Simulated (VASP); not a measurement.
# Ag in VASP: single point with PBE

Aim: the single point of Ag with PBE.

All numbers are computed with VASP 6.6.1; they aren't measurements. Logs are shortened: lines on timing, memory, paths and dates and some standing lists are left out, and cuts for length are marked.

**1. The cell of the first run**

The cell holds a sublattice, 1 atom: a = 3.405 Å, b = 3.405 Å, c = 3.405 Å, α = 60.00°, β = 60.00°, γ = 60.00°.

**2. Single point, PBE**

Contents of INCAR:

```
ALGO = Normal ; EDIFF = 1E-6
ENCUT = 400 ; GGA = PE
GGA_COMPAT = False ; ISIF = 2
ISMEAR = 0 ; LASPH = True
LCHARG = True ; LELF = True
LREAL = False ; LVHAR = True
LWAVE = False ; NBANDS = 12
NELM = 120 ; PREC = Accurate
SIGMA = 0.1
```

Contents of KPOINTS:

```
k-points
0
Gamma
  10 10 10
```

Contents of POSCAR:

```
Ag
1.0
    0.0000000000      2.4080000000      2.4080000000
    2.4080000000      0.0000000000      2.4080000000
    2.4080000000      2.4080000000      0.0000000000
Ag
1
Direct
    0.0000000000      0.0000000000      0.0000000000
```

Potentials or basis: VASP PAW PBE potentials, release 64 (Ag).

Run with:

```bash
$ cat potpaw_PBE.64/Ag/POTCAR > POTCAR
$ mpirun -np 1 vasp_std > vasp.out
```

OUTCAR:

```text
EDIFF = 1E-6
   ENCUT = 400
   GGA = PE
   ISIF = 2
   ISMEAR = 0
   LASPH = True
   LREAL = False
   NELM = 120
   PREC = Accurate

 ion  position               nearest neighbor table
   1  0.000  0.000  0.000-

  LATTYP: Found a face centered cubic cell.
 ALAT       =     4.8160000000

  Lattice vectors:

 A1 = (   0.0000000000,   2.4080000000,   2.4080000000)
 A2 = (   2.4080000000,   0.0000000000,   2.4080000000)
 A3 = (   2.4080000000,   2.4080000000,   0.0000000000)

Analysis of symmetry for initial positions (statically):
=====================================================================
 Subroutine PRICEL returns:
 Original cell was already a primitive cell.

 Routine SETGRP: Setting up the symmetry group for a
 face centered cubic supercell.

 Subroutine GETGRP returns: Found 48 space group operations
 (whereof 48 operations were pure point group operations)
 out of a pool of 48 trial point group operations.

The static configuration has the point symmetry O_h .

Analysis of symmetry for dynamics (positions and initial velocities):
=====================================================================
 Subroutine PRICEL returns:
 Original cell was already a primitive cell.

 Routine SETGRP: Setting up the symmetry group for a
 face centered cubic supercell.

 Subroutine GETGRP returns: Found 48 space group operations
 (whereof 48 operations were pure point group operations)
 out of a pool of 48 trial point group operations.

The dynamic configuration has the point symmetry O_h .

 Subroutine INISYM returns: Found 48 space group operations
 (whereof 48 operations are pure point group operations),
 and found     1 'primitive' translations

----------------------------------------------------------------------------------------

                                     Primitive cell

  volume of cell :      27.9254

  direct lattice vectors                    reciprocal lattice vectors
     0.000000000  2.408000000  2.408000000    -0.207641196  0.207641196  0.207641196
     2.408000000  0.000000000  2.408000000     0.207641196 -0.207641196  0.207641196
     2.408000000  2.408000000  0.000000000     0.207641196  0.207641196 -0.207641196

  length of vectors
     3.405426258  3.405426258  3.405426258     0.359645101  0.359645101  0.359645101

  position of ions in fractional coordinates (direct lattice)
     0.000000000  0.000000000  0.000000000

  ion indices of the primitive-cell ions
   primitive index   ion index
                 1           1
[... 74 lines left out ...]
   EDIFFG = 0.1E-04   stopping-criterion for IOM
   NSW    =      0    number of steps for IOM
   IBRION =     -1    ionic relax: 0-MD 1-quasi-New 2-CG
   NFREE  =      0    steps in history (QN), initial steepest desc. (CG)
   ISIF   =      2    stress and relaxation
   ISYM   =      2    0-nonsym 1-usesym 2-fastsym
   POTIM  = 0.5000    time-step for ionic-motion
   TEBEG  =    0.0;   TEEND  =   0.0 temperature during run
   PSTRESS=    0.0 pullay stress
   NELECT =      11.0000    total number of electrons
   NUPDOWN=      -1.0000    fix difference up-down
   EMIN   =  10.00;   EMAX   =-10.00  energy-range for DOS
   EFERMI =   0.00;   METHOD = LEGACY
   ISMEAR =     0;   SIGMA  =   0.10  broadening in eV -4-tet -1-fermi 0-gaus
   EFERMI_NEDOS =   21; number of points for ismear=-14 and -15
   IALGO  =     38    algorithm
   IMIX   =      4    mixing-type and parameters
     AMIX     =   0.40;   BMIX     =  1.00
     AMIX_MAG =   1.60;   BMIX_MAG =  1.00
  volume/ion in A,a.u.               =      27.93       188.45
  Fermi-wavevector in a.u.,A,eV,Ry     =   1.200068  2.267800 19.594615  1.440164
  Thomas-Fermi vector in A             =   2.335914
   LORBIT       =      0    0 simple, 1 ext, 2 COOP (PROOUT), +10 PAW based schemes
   GGA     = PE    functional components
   LHFCALC =     F    Hartree Fock is set to
   AEXX    =    0.0000 exact exchange contribution
   IVDW    =     0    specifies the selected vdW correction
   LEPSILON=     F    determine dielectric tensor
   LRPA    =     F    only Hartree local field effects (RPA)
 non-spin polarized calculation
 Gauss-broadening in eV      SIGMA  =   0.10
  energy-cutoff  :      400.00
  volume of cell :       27.93
 maximum number of plane-waves:       531
 NGX is ok and might be reduce to    24
   NGX = 11   NGY = 11   NGZ = 11

 number of electron      11.0000004 magnetization

 Free energy of the ion-electron system (eV)
  ---------------------------------------------------
  ext. energy  EPLUGINS =         0.00000000
  ---------------------------------------------------
  free energy    TOTEN  =        -2.12944623 eV

  energy without entropy =       -2.12536591  energy(sigma->0) =       -2.12740607

 E-fermi :   3.1574     XC(G=0):  -9.5208

 val. band max:        3.1511490639   @ k =   0.5000   0.3000   0.1000
 cond. band min:       3.2978935269   @ k =   0.4000   0.4000   0.0000
 fundamental gap:      0.1467444629
 Fermi energy:         3.1574009525

 k-point     1 :       0.0000    0.0000    0.0000
  band No.  band energies     occupation
      1      -1.6338      2.00000
      2      -0.4026      2.00000
      3      -0.4026      2.00000
      4      -0.4026      2.00000
      5       0.0120      2.00000
      6       0.0120      2.00000
      7      17.5308      0.00000
      8      18.2548      0.00000
      9      18.2548      0.00000
     10      18.2548      0.00000
     11      21.7631      0.00000
     12      21.7631      0.00000
[... 331 lines left out ...]
 k-point    24 :       0.4000    0.3000    0.0000
  band No.  band energies     occupation
      1      -0.8623      2.00000
      2      -0.7851      2.00000
      3       0.1182      2.00000
      4       0.1214      2.00000
      5       0.3224      2.00000
      6       2.4384      2.00000
      7      10.6164      0.00000
      8      11.5829      0.00000
      9      12.6276      0.00000
     10      15.6340      0.00000
     11      17.1854      0.00000
     12      26.0766      0.00000

 [... further k-points ...]
[... 5 lines left out ...]
  --------------------------------------------------------------------------------------
  -------------------------------------------------------------------------------------
  Total       -1.9594921     -1.9594921     -1.9594921     -0.0000000     -0.0000000     -0.0000000
  in kB     -112.4228675   -112.4228675   -112.4228675     -0.0000000     -0.0000000     -0.0000000
  external PRESSURE =    -112.4228675 kB  Pullay stress =       0.0000000 kB

 VOLUME and BASIS-vectors are now :
 -----------------------------------------------------------------------------
  energy-cutoff  :      400.00
  volume of cell :       27.93
      direct lattice vectors                 reciprocal lattice vectors
     0.000000000  2.408000000  2.408000000    -0.207641196  0.207641196  0.207641196
     2.408000000  0.000000000  2.408000000     0.207641196 -0.207641196  0.207641196
     2.408000000  2.408000000  0.000000000     0.207641196  0.207641196 -0.207641196

 POSITION                                       TOTAL-FORCE (eV/Angst)
 -----------------------------------------------------------------------------------
      0.00000      0.00000      0.00000         0.000000      0.000000      0.000000
 -----------------------------------------------------------------------------------
    total drift:                               -0.000000      0.000000     -0.000000

  FREE ENERGIE OF THE ION-ELECTRON SYSTEM (eV)
  ---------------------------------------------------
  free  energy   TOTEN  =        -2.1294462257 eV

  energy  without entropy=       -2.1253659137  energy(sigma->0) =       -2.12740607
```

stdout:

```text
POSCAR found type information on POSCAR Ag
 POSCAR found :  1 types and       1 ions
 scaLAPACK will be used
 LDA part: xc-table for (Slater+PW92), standard interpolation
 POSCAR, INCAR and KPOINTS ok, starting setup
 FFT: planning ... GRIDC
 FFT: planning ... GRID_SOFT
 FFT: planning ... GRID
 WAVECAR not read
 entering main loop
```

Run time: 6.7 s. Hardware: 1 thread of Intel Xeon 6975P-C, shared host; peak memory 0.14 GiB.

What came out:

- Free energy: -2.1294 eV
- Pressure: -11.2 GPa
